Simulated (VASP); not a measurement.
# C18N in VASP: relaxation of the atoms with PBE

Aim: the relaxation of the atoms of C18N with PBE.

Program: VASP 6.6.1. These are calculated values, not measurements. Logs are shortened: lines on timing, memory, paths and dates and some standing lists are left out, and cuts for length are marked.

### Step 1. The cell of the first run

The cell holds a slab with vacuum, 19 atoms: a = 7.398 Å, b = 7.398 Å, c = 12.000 Å, α = 90.00°, β = 90.00°, γ = 120.00°.

### Step 2. Relaxation of the atoms, PBE, collinear spin, ferromagnetic start

Contents of INCAR:

```
PREC = Accurate
ENCUT = 520
EDIFF = 1E-7
ISMEAR = 0
SIGMA = 0.05
LREAL = Auto
LASPH = T
NELM = 150
ALGO = Normal
ISIF = 2
LWAVE = F
LCHARG = F
ISPIN = 2
MAGMOM = 0 0 0 0 0 0 0 0 0 0 0 0 0 0 0 0 0 0 1
LORBIT = 11
GGA = PE
IBRION = 2
NSW = 80
EDIFFG = -0.03
```

Contents of KPOINTS:

```
Automatic mesh
0
Gamma
  2 2 1
```

Contents of POSCAR:

```
C18N
1.0
    7.3980000000      0.0000000000      0.0000000000
   -3.6990000000      6.4068560000      0.0000000000
    0.0000000000      0.0000000000     12.0000000000
C N
18 1
Direct
    0.0000000000      0.0000000000      0.0833333000
    0.2222222000      0.1111111000      0.0833333000
    0.0000000000      0.3333333000      0.0833333000
    0.2222222000      0.4444444000      0.0833333000
    0.0000000000      0.6666667000      0.0833333000
    0.2222222000      0.7777778000      0.0833333000
    0.3333333000      0.0000000000      0.0833333000
    0.5555556000      0.1111111000      0.0833333000
    0.3333333000      0.3333333000      0.0833333000
    0.5555556000      0.4444444000      0.0833333000
    0.3333333000      0.6666667000      0.0833333000
    0.5555556000      0.7777778000      0.0833333000
    0.6666667000      0.0000000000      0.0833333000
    0.8888889000      0.1111111000      0.0833333000
    0.6666667000      0.3333333000      0.0833333000
    0.8888889000      0.4444444000      0.0833333000
    0.6666667000      0.6666667000      0.0833333000
    0.8888889000      0.7777778000      0.0833333000
    0.1083634000      0.0424237000      0.1950000000
```

Potentials or basis: VASP PAW PBE potentials, release 64 (C, N).

Launch:

```sh
$ cat potpaw_PBE.64/C/POTCAR potpaw_PBE.64/N/POTCAR > POTCAR
$ mpirun -np 4 vasp_std > vasp.out
```

OUTCAR:

```text
PREC = Accurate
   ENCUT = 520
   EDIFF = 1E-7
   ISMEAR = 0
   LREAL = Auto
   LASPH = T
   NELM = 150
   ISIF = 2
   ISPIN = 2
   LORBIT = 11
   GGA = PE
   IBRION = 2
   NSW = 80
   EDIFFG = -0.03

 ion  position               nearest neighbor table
   1  0.000  0.000  0.083-   2 1.42  14 1.42  18 1.42  19 1.51
   2  0.222  0.111  0.083-   1 1.42   7 1.42   9 1.42  19 1.53
   3  0.000  0.333  0.083-   4 1.42  16 1.42  14 1.42
   4  0.222  0.444  0.083-   3 1.42   9 1.42  11 1.42
   5  0.000  0.667  0.083-   6 1.42  18 1.42  16 1.42
   6  0.222  0.778  0.083-   5 1.42  11 1.42   7 1.42
   7  0.333  0.000  0.083-   2 1.42   6 1.42   8 1.42
   8  0.556  0.111  0.083-  13 1.42  15 1.42   7 1.42
[... 8 lines left out ...]
  17  0.667  0.667  0.083-  18 1.42  12 1.42  10 1.42
  18  0.889  0.778  0.083-  17 1.42   5 1.42   1 1.42
  19  0.108  0.042  0.195-   1 1.51   2 1.53

  LATTYP: Found a hexagonal cell.
 ALAT       =     7.3980000000
 C/A-ratio  =     1.6220600162

  Lattice vectors:

 A1 = (   7.3980000000,   0.0000000000,   0.0000000000)
 A2 = (  -3.6990000000,   6.4068560000,   0.0000000000)
 A3 = (   0.0000000000,   0.0000000000,  12.0000000000)

Analysis of symmetry for initial positions (statically):
=====================================================================
 Subroutine PRICEL returns:
 Original cell was already a primitive cell.

 Routine SETGRP: Setting up the symmetry group for a
 hexagonal supercell.

 Subroutine GETGRP returns: Found  1 space group operations
 (whereof  1 operations were pure point group operations)
 out of a pool of 24 trial point group operations.

The static configuration has the point symmetry C_1 .

Analysis of symmetry for dynamics (positions and initial velocities):
=====================================================================
 Subroutine PRICEL returns:
 Original cell was already a primitive cell.

 Routine SETGRP: Setting up the symmetry group for a
 hexagonal supercell.

 Subroutine GETGRP returns: Found  1 space group operations
 (whereof  1 operations were pure point group operations)
 out of a pool of 24 trial point group operations.

The dynamic configuration has the point symmetry C_1 .

Analysis of structural, dynamic, and magnetic symmetry:
=====================================================================
 Subroutine PRICEL returns:
 Original cell was already a primitive cell.

 Routine SETGRP: Setting up the symmetry group for a
 hexagonal supercell.

 Subroutine GETGRP returns: Found  1 space group operations
 (whereof  1 operations were pure point group operations)
 out of a pool of 24 trial point group operations.

The overall configuration has the point symmetry C_1 .
[... 169 lines left out ...]
  -------------------------------------------------------------------------------------
  Total        5.5444118      8.5312903      0.7479382     -2.7527288      0.8757893     -0.2584313
  in kB       15.6180039     24.0317151      2.1068605     -7.7541370      2.4670029     -0.7279729
  external PRESSURE =      13.9188598 kB  Pullay stress =       0.0000000 kB
[... 140 lines left out ...]
  FREE ENERGIE OF THE ION-ELECTRON SYSTEM (eV)
  ---------------------------------------------------
  free  energy   TOTEN  =      -169.3741676640 eV

  energy  without entropy=     -169.3692572594  energy(sigma->0) =     -169.37171246

[... ionic steps 4 to 23 ...]

--------------------------------------- Ionic step       24  -------------------------------------------

 number of electron      77.0000000 magnetization       0.5000000

------------------------ aborting loop because EDIFF is reached ----------------------------------------
[... 101 lines left out ...]
--------------------------------------- Ionic step       26  -------------------------------------------

 number of electron      77.0000000 magnetization       0.5000000

 Free energy of the ion-electron system (eV)
  ---------------------------------------------------
  ext. energy  EPLUGINS =         0.00000000
  ---------------------------------------------------
  free energy    TOTEN  =      -169.94954654 eV

  energy without entropy =     -169.94217630  energy(sigma->0) =     -169.94586142

 E-fermi :  -2.1524     XC(G=0):  -3.7898

 val. band max:       -2.1529986476   @ k =   0.0000   0.5000   0.0000
 cond. band min:      -1.9841524913   @ k =   0.0000   0.0000   0.0000
 fundamental gap:      0.1688461563
 Fermi energy:        -2.1524309781

 spin component 1

 k-point     1 :       0.0000    0.0000    0.0000
  band No.  band energies     occupation
      1     -22.6893      1.00000
      2     -20.9182      1.00000
      3     -19.0957      1.00000
      4     -19.0438      1.00000
      5     -18.9685      1.00000
      6     -18.9513      1.00000
[... 201 lines left out ...]
     49       3.8812      0.00000
     50       4.1939      0.00000
 Fermi energy:        -2.1524309781

 spin component 2

 k-point     1 :       0.0000    0.0000    0.0000
  band No.  band energies     occupation
      1     -22.4954      1.00000
      2     -20.8408      1.00000
      3     -19.0958      1.00000
      4     -19.0385      1.00000
      5     -18.9672      1.00000
      6     -18.9495      1.00000
[... 201 lines left out ...]
     49       3.8837      0.00000
     50       4.1974      0.00000
 [bands above 50 left out]

------------------------ aborting loop because EDIFF is reached ----------------------------------------

  FORCE on cell =-STRESS in cart. coord.  units (eV):
  Direction    XX          YY          ZZ          XY          YZ          ZX
  --------------------------------------------------------------------------------------
  -------------------------------------------------------------------------------------
  Total        3.4739439      5.0691895     -0.1635353     -1.3783429     -0.0240929      0.0113953
  in kB        9.7857213     14.2793544     -0.4606612     -3.8826418     -0.0678670      0.0320994
  external PRESSURE =       7.8681382 kB  Pullay stress =       0.0000000 kB
[... 34 lines left out ...]
  FREE ENERGIE OF THE ION-ELECTRON SYSTEM (eV)
  ---------------------------------------------------
  free  energy   TOTEN  =      -169.9495465419 eV

  energy  without entropy=     -169.9421763015  energy(sigma->0) =     -169.94586142

 reached required accuracy - stopping structural energy minimisation

 total charge

# of ion       s       p       d       tot
------------------------------------------
    1        0.836   1.780   0.000   2.616
    2        0.836   1.779   0.000   2.616
    3        0.862   1.783   0.000   2.645
    4        0.862   1.783   0.000   2.645
    5        0.862   1.783   0.000   2.645
    6        0.862   1.783   0.000   2.645
[... 11 lines left out ...]
   18        0.868   1.780   0.000   2.647
   19        1.317   2.351   0.000   3.668
--------------------------------------------------
tot         16.823  34.483   0.000  51.306

 magnetization (x)

# of ion       s       p       d       tot
------------------------------------------
    1       -0.002  -0.005   0.000  -0.006
    2       -0.002  -0.005   0.000  -0.006
    3       -0.000  -0.005   0.000  -0.005
    4       -0.000  -0.006   0.000  -0.006
    5       -0.000  -0.005   0.000  -0.005
    6       -0.000  -0.006   0.000  -0.006
[... 11 lines left out ...]
   18        0.003   0.004   0.000   0.007
   19        0.010   0.357   0.000   0.367
--------------------------------------------------
tot          0.017   0.344   0.000   0.361
```

OSZICAR:

```text
N       E                     dE             d eps       ncg     rms          rms(c)
DAV:   1     0.656800828279E+03    0.65680E+03   -0.31350E+04   856   0.117E+03
DAV:   2    -0.759842490845E+02   -0.73279E+03   -0.70741E+03  1232   0.285E+02
DAV:   3    -0.176797609901E+03   -0.10081E+03   -0.10022E+03  1004   0.111E+02
DAV:   4    -0.179752262238E+03   -0.29547E+01   -0.29404E+01  1072   0.230E+01
[... 641 lines left out ...]
DAV:   1    -0.169947877854E+03   -0.27902E-02   -0.58226E-01   832   0.360E+00    0.163E-01
DAV:   2    -0.169948496665E+03   -0.61881E-03   -0.10167E-02  1036   0.428E-01    0.109E-01
DAV:   3    -0.169948362309E+03    0.13436E-03   -0.85628E-04   912   0.129E-01    0.674E-02
DAV:   4    -0.169948346187E+03    0.16122E-04   -0.22037E-04   924   0.714E-02    0.321E-02
DAV:   5    -0.169948348158E+03   -0.19711E-05   -0.10161E-04   864   0.383E-02    0.134E-02
DAV:   6    -0.169948351201E+03   -0.30436E-05   -0.19567E-05   944
```

It took 28 min on 4 MPI ranks of Intel Xeon 6975P-C (Granite Rapids), shared host; peak memory 0.35 GiB.

What came out:

- Free energy: -169.9495 eV
- Energy gained by relaxing: 52.6 meV/atom
- Ionic steps: 26
- Largest force after relaxing: 0.025 eV/Å
- Net moment: 0.50 μB per cell
- Site moments: C -0.01, +0.01, -0.00, +0.00 (each value once); N +0.37 μB
- Valence electrons inside the program's atomic spheres: C 2.62, 2.65, 2.66 (each value once); N 3.67

Forces in eV/Å, atoms in the order of the input:
```
C   -0.001 -0.002  0.010
C   -0.005  0.001  0.003
C   -0.015  0.013 -0.002
C   -0.005  0.020 -0.007
C    0.008 -0.015  0.018
C    0.008 -0.010  0.014
C    0.014  0.008 -0.001
C   -0.002  0.001 -0.017
C    0.014 -0.001 -0.002
C   -0.010  0.000 -0.012
C   -0.011 -0.009  0.008
C    0.008  0.005 -0.004
C   -0.003  0.004 -0.002
C    0.000 -0.005  0.009
C    0.004  0.000 -0.010
C    0.000  0.002  0.014
C    0.000  0.001 -0.009
C   -0.015  0.001  0.007
N    0.012 -0.014 -0.015
```

Step by step:
```tsv
step	energy change (eV)	largest force (eV/Å)	pressure (GPa)
1	0.0000	2.4357	1.39
2	0.2913	4.5517	2.13
3	-0.4242	1.8025	1.60
4	-0.3362	3.1789	1.97
5	-0.5917	1.0087	1.71
6	-0.7269	1.3543	1.57
7	-0.7286	1.2571	1.57
8	-0.8062	1.2269	1.32
9	-0.8079	1.0327	1.35
10	-0.8689	0.6725	1.10
11	-0.8691	0.6294	1.11
12	-0.9106	0.4065	1.01
13	-0.9131	0.5297	0.98
14	-0.9442	0.4372	0.91
15	-0.9447	0.5518	0.90
16	-0.9788	0.2819	0.88
17	-0.9892	0.4444	0.85
18	-0.9925	0.4664	0.84
19	-0.9951	0.1738	0.84
20	-0.9984	0.0939	0.81
21	-0.9984	0.1131	0.81
22	-0.9992	0.0962	0.79
23	-0.9992	0.0723	0.79
24	-0.9994	0.0435	0.79
25	-0.9994	0.0360	0.79
26	-0.9995	0.0251	0.79
```

Final structure:
```
CELL_PARAMETERS angstrom
7.39800 0.00000 0.00000
-3.69900 6.40686 0.00000
0.00000 0.00000 12.00000
ATOMIC_POSITIONS crystal
C 0.99178 0.99530 0.10955
C 0.23013 0.11446 0.10992
C 0.99900 0.33189 0.08053
C 0.22305 0.44391 0.08070
C 0.99898 0.66584 0.08034
C 0.22306 0.77785 0.08047
C 0.33608 0.99745 0.08374
C 0.55510 0.10994 0.07515
C 0.33612 0.33740 0.08378
C 0.55515 0.44388 0.07516
C 0.33472 0.66672 0.07670
C 0.55467 0.77667 0.07590
C 0.66684 0.99970 0.07487
C 0.88587 0.11226 0.08334
C 0.66728 0.33300 0.07618
C 0.88730 0.44301 0.07663
C 0.66688 0.66583 0.07495
C 0.88593 0.77238 0.08336
N 0.11041 0.05492 0.21374
```

Caveat: the k points lie up to 0.49 Å⁻¹ apart; there is no dipole correction, which matters where the two faces differ.
